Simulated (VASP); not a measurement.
# Si8H2F in VASP: a series of runs, part 2 of 2

VASP 6.6.1. Earlier steps stand in the parts before.

### 3 Single point, PBE

The input, INCAR:

```
SYSTEM = Si8H2F
ALGO = Normal
EDIFF = 1E-6
ENCUT = 520
GGA = PE
GGA_COMPAT = .False.
ISIF = 2
ISMEAR = -1
LASPH = .True.
LCHARG = .True.
LELF = .True.
LREAL = .False.
LVHAR = .True.
LWAVE = .False.
NBANDS = 58
NELM = 120
NELMDL = -8
PREC = Accurate
SIGMA = 0.05
```

The input, KPOINTS:

```
k-points
0
Gamma
  2 2 1
  0 0 0
```

The input, POSCAR:

```
Si8H2F
1.0
    7.6791800000      0.0000000000      0.0000000000
    3.8395900000      6.6503650000      0.0000000000
    0.0000000000      0.0000000000     18.4187650000
H Si F
4 16 2
Direct
    0.1666668792      0.1666675438      0.0542924566
    0.6666681814      0.1666675438      0.0542924566
    0.1666662146      0.6666701752      0.0542924566
    0.6666675168      0.6666701752      0.0542924566
    0.1666668792      0.1666675438      0.1357311416
    0.6666681814      0.1666675438      0.1357311416
    0.1666662146      0.6666701752      0.1357311416
    0.6666675168      0.6666701752      0.1357311416
   -0.1670658348      0.3322825138      0.1795994465
    0.3226042337      0.3542211593      0.1862068385
   -0.1601810850      0.8115344045      0.1804518381
    0.3558184735      0.8373826098      0.1790456635
   -0.0700102686      0.2769622419      0.3424008070
    0.4844750030      0.2241982207      0.3182026591
   -0.0972981300      0.7718974823      0.3169376448
    0.3632738131      0.7950992164      0.3036685684
    0.0600578015     -0.0698758640      0.3651819218
    0.5991895074     -0.1392555145      0.3797160124
    0.1340151856      0.4197513971      0.3107971680
    0.6034505496      0.4435094916      0.2946397329
    0.4880882299      0.0209612555      0.4528316638
    0.6881357212     -0.3664761257      0.4185459774
```

Potentials or basis: VASP PAW PBE potentials, release 64 (H, Si, F).

On the command line:

```bash
> cat potpaw_PBE.64/H/POTCAR potpaw_PBE.64/Si/POTCAR potpaw_PBE.64/F/POTCAR > POTCAR
> mpirun -np 1 vasp_std > vasp.out
```

OUTCAR:

```text
SYSTEM = Si8H2F
   EDIFF = 1E-6
   ENCUT = 520
   GGA = PE
   ISIF = 2
   ISMEAR = -1
   LASPH = .True.
   LREAL = .False.
   NELM = 120
   NELMDL = -8
   PREC = Accurate

 ion  position               nearest neighbor table
   1  0.167  0.167  0.054-   5 1.50
   2  0.667  0.167  0.054-   6 1.50
   3  0.167  0.667  0.054-   7 1.50
   4  0.667  0.667  0.054-   8 1.50
   5  0.167  0.167  0.136-   1 1.50  12 2.34   9 2.36  10 2.47
   6  0.667  0.167  0.136-   2 1.50   9 2.35  10 2.47  11 2.50
   7  0.167  0.667  0.136-   3 1.50  10 2.28  11 2.33  12 2.52
   8  0.667  0.667  0.136-   4 1.50  12 2.22  11 2.27   9 2.37
   9  0.833  0.332  0.180-   6 2.35   5 2.36   8 2.37  20 2.61  13 3.07
  10  0.323  0.354  0.186-   7 2.28   5 2.47   6 2.47  19 2.62  14 2.69
  11  0.840  0.812  0.180-   8 2.27   7 2.33   6 2.50  15 2.55
  12  0.356  0.837  0.179-   8 2.22  16 2.31   5 2.34   7 2.52
  13  0.930  0.277  0.342-  20 2.34  17 2.37  19 2.39   9 3.07
  14  0.484  0.224  0.318-  20 2.32  19 2.34  10 2.69  18 2.72
  15  0.903  0.772  0.317-  17 2.28  18 2.38  19 2.38  11 2.55
  16  0.363  0.795  0.304-  12 2.31  17 2.32  20 2.40  18 2.53
  17  0.060  0.930  0.365-  15 2.28  16 2.32  13 2.37
  18  0.599  0.861  0.380-  22 1.68  21 1.73  15 2.38  16 2.53  14 2.72
[... 219 lines left out ...]
      3     -12.6253      2.00000
      4     -11.3345      2.00000
      5     -10.6411      2.00000
      6     -10.4918      2.00000
[... 213 lines left out ...]
     52       2.0521      0.00000
     53       2.2247      0.00000
 [bands above 53 left out]

------------------------ aborting loop because EDIFF is reached ----------------------------------------

  FORCE on cell =-STRESS in cart. coord.  units (eV):
  Direction    XX          YY          ZZ          XY          YZ          ZX
  --------------------------------------------------------------------------------------
  -------------------------------------------------------------------------------------
  Total        0.1156411     -1.2713171     -7.9058846      1.7923755     -2.0412946      1.0864199
  in kB        0.1969708     -2.1654275    -13.4660499      3.0529433     -3.4769259      1.8504930
  external PRESSURE =      -5.1448355 kB  Pullay stress =       0.0000000 kB

 VOLUME and BASIS-vectors are now :
 -----------------------------------------------------------------------------
  energy-cutoff  :      520.00
  volume of cell :      940.63
      direct lattice vectors                 reciprocal lattice vectors
     7.679180000  0.000000000  0.000000000     0.130222237 -0.075183843  0.000000000
     3.839590000  6.650365000  0.000000000     0.000000000  0.150367687  0.000000000
     0.000000000  0.000000000 18.418765000     0.000000000  0.000000000  0.054292457

 POSITION                                       TOTAL-FORCE (eV/Angst)
 -----------------------------------------------------------------------------------
      1.91980      1.10840      1.00000        -0.093734      0.070927     -0.051643
      5.75940      1.10840      1.00000        -0.093003     -0.055661     -0.156953
      3.83960      4.43360      1.00000         0.000172     -0.193170     -0.026306
      7.67920      4.43360      1.00000         0.087650      0.030683     -0.086093
      1.91980      1.10840      2.50000         0.717822      0.390473      0.739966
      5.75940      1.10840      2.50000        -0.480580     -0.615248      0.830942
[... 14 lines left out ...]
      3.82860      0.13940      8.34060         0.454255     -1.446990     -1.460036
      7.71679      4.21317      7.70910         0.095995      0.686879      0.968933
 -----------------------------------------------------------------------------------
    total drift:                               -0.000317      0.000058      0.000306

  FREE ENERGIE OF THE ION-ELECTRON SYSTEM (eV)
  ---------------------------------------------------
  free  energy   TOTEN  =      -104.1128615664 eV

  energy  without entropy=     -104.0848716484  energy(sigma->0) =     -104.09886661
```

stdout:

```text
POSCAR found type information on POSCAR H SiF
 POSCAR found :  3 types and      22 ions
 scaLAPACK will be used
 -----------------------------------------------------------------------------
|                                                                             |
|                                                                             |
|     You have a (more or less) 'large supercell' and for larger cells it     |
|     might be more efficient to use real-space projection operators.         |
|     Therefore, try LREAL= Auto in the INCAR file.                           |
|     Mind: For very accurate calculation, you might also keep the            |
|     reciprocal projection scheme (i.e. LREAL=.FALSE.).                      |
|                                                                             |
 -----------------------------------------------------------------------------

 LDA part: xc-table for (Slater+PW92), standard interpolation
 POSCAR, INCAR and KPOINTS ok, starting setup
 FFT: planning ... GRIDC
 FFT: planning ... GRID_SOFT
 FFT: planning ... GRID
 WAVECAR not read
 entering main loop
```

Run time: 12 min. Hardware: 1 thread of Intel Xeon 8259CL, shared host; peak memory 1 GiB.

What came out:

| Quantity | Value |
| --- | --- |
| Free energy | -104.1129 eV |
| Largest force | 2.169 eV/Å |
| Band gap on the k mesh | 0.20 eV |

Forces on the atoms (eV/Å):
```
H   -0.094  0.071 -0.052
H   -0.093 -0.056 -0.157
H    0.000 -0.193 -0.026
H    0.088  0.031 -0.086
Si   0.718  0.390  0.740
Si  -0.481 -0.615  0.831
Si   0.970  1.127  0.366
Si   0.553 -1.174 -0.669
Si  -0.848  0.419  0.449
Si  -0.372 -1.683 -0.026
Si   0.706  1.559  0.859
Si  -2.123  0.430 -0.125
Si  -0.126 -0.832 -0.956
Si  -0.474  0.093 -0.459
Si  -0.486  0.374 -1.198
Si   1.385  0.256  0.506
Si   0.604  0.705  0.384
Si  -1.197  0.326 -0.014
Si   0.202 -0.171  0.104
Si   0.516 -0.298  0.020
F    0.454 -1.447 -1.460
F    0.096  0.687  0.969
```

Caveat: the k points lie up to 0.47 Å⁻¹ apart; the atoms stand as in a frame of molecular dynamics; there is no dipole correction, which matters where the two faces differ.
